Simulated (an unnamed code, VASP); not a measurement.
## One calculation of ZnSe, two programs

```xyz
4
Lattice="4.1271 0.0000 0.0000 0.0000 4.1271 0.0000 0.0000 0.0000 4.9473" Properties=species:S:1:pos:R:3 pbc="T T T"
Zn    0.0000    0.0000    0.0000
Zn    2.0635    2.0635    0.0000
Se    0.0000    2.0635    1.4592
Se    2.0635    0.0000    3.4881
```

Alike in both runs: functional BLYP; dispersion D3(BJ); k mesh 6 × 6 × 4; no spin polarisation.

The unnamed code relaxed the structure, and its values are those at the end. VASP's run is a single point on that final structure, the one shown.

|  | VASP | unnamed code |
| --- | --- | --- |
| version | VASP 6.6.1 | unnamed code |
| potentials or method | VASP PAW PBE potentials, release 64 (Zn, Se), cutoff 520 eV | plane waves, PAW |
| occupations | gaussian, width 0.01 eV | fixed |
| valence electrons in the cell | 36 | 56 |

VASP gave:

| Property | Result |
| --- | --- |
| pressure (GPa) | 0.4 |
| rms of the force components (eV/Å) | 0.021 |

What did the unnamed code give for the same quantities?

Pressure (GPa): 0.0; rms of the force components (eV/Å): 0.000.

VASP's potentials were made for PBE, not for BLYP. VASP's potentials hold 36 valence electrons a cell and the unnamed code's 56, so a difference there can come from the potentials and not from the codes.
